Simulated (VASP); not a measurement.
A run of VASP 6.6.1 is set up as follows.

The input INCAR:

```
SYSTEM = W
ALGO = Normal ; EDIFF = 1E-8
ENCUT = 400 ; GGA = PE
GGA_COMPAT = .False. ; ISIF = 2
ISMEAR = -1 ; LASPH = .True.
LCHARG = .False. ; LEFG = .True.
LREAL = .False. ; LWAVE = .False.
NBANDS = 13 ; NELM = 120
PREC = Accurate ; SIGMA = 0.05
```

KPOINTS

```
k-points
0
Gamma
  16 16 16
  0 0 0
```

POSCAR

```
W
1.0
    0.0000000000      2.0382955658      2.0382955658
    2.0382955658      0.0000000000      2.0382955658
    2.0382955658      2.0382955658      0.0000000000
W
1
Direct
    0.0000000000      0.0000000000      0.0000000000
```

Potentials or basis: VASP PAW PBE potentials, release 64 (W_sv).

Run with:

```console
$ cat potpaw_PBE.64/W_sv/POTCAR > POTCAR
$ mpirun -np 1 vasp_std > vasp.out
```

Problem. Predict the pressure.

Solution. -7.5 GPa.

Problem. Estimate the band gap on the k mesh.

Solution. Zero (bands 7 and 8 overlap by 3.40 eV).

Caveat: the cell stands under tension; spin-orbit coupling is left out, which moves the levels of the heavy elements.

The VASP run behind this needed 34 s of wall time on one MPI rank of Intel Xeon 8481C. The host was shared with other jobs.
